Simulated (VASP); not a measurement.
Set up this calculation in VASP 6.6.1, as the native input.

| Property | Result |
| --- | --- |
| Task | electric field gradients |
| Functional | PBEsol |
| Potentials or basis | VASP PAW PBE potentials, release 64 (Si, Mo_sv) |
| Cutoff | 520 eV |
| k mesh | 12 × 12 × 16 |
| Occupations | fermi-dirac, width 0.03 eV |
| Spin | no spin polarisation |
| Dipole correction | no |
| Further INCAR settings | ALGO = Normal; EDIFF = 1e-08; NBANDS = 18; ISYM = 0 |

The structure of Si2Mo lies in POSCAR:

```
Si2Mo
1.0
   -1.5946487895      1.5946487895      3.9173544169
    1.5946487895     -1.5946487895      3.9173544169
    1.5946487895      1.5946487895     -3.9173544169
Si Mo
2 1
Direct
    0.3330000000      0.3330000000      0.0000000000
    0.6670000000      0.6670000000      0.0000000000
    0.0000000000      0.0000000000      0.0000000000
```

One way to write it, as run:

INCAR

```
PREC = Accurate
ENCUT = 520
EDIFF = 1E-8
ISMEAR = -1
SIGMA = 0.03
LREAL = False
LASPH = True
NELM = 80
ALGO = Normal
ISIF = 2
LWAVE = False
LCHARG = False
GGA = PS
LEFG = True
ISYM = 0
NBANDS = 18
```

KPOINTS

```
regular mesh
0
Gamma
  12 12 16
```

Potentials or basis: VASP PAW PBE potentials, release 64 (Si, Mo_sv).

The run is started by

```sh
$ cat potpaw_PBE.64/Si/POTCAR potpaw_PBE.64/Mo_sv/POTCAR > POTCAR
$ mpirun -np 1 vasp_std > vasp.out
```

Results of the run:

The pressure is -0.2 GPa. The largest force is 0.311 eV/Å, the band gap on the k mesh is zero (bands 11 and 12 overlap by 1.01 eV) and the largest electric field gradient by atom is Si -12.1; Mo -59.9 V/Å².

Caveat: without QUAD_EFG the Cq values of the log hold for a quadrupole moment of 1 mb, not for the nuclei; the PAW data sets were made with another functional, which shifts forces and pressure a little.

Run time: 35 min on 1 thread of Oxide Virtual Turin-like Processor, with other jobs on the host, peak memory 0.81 GiB.
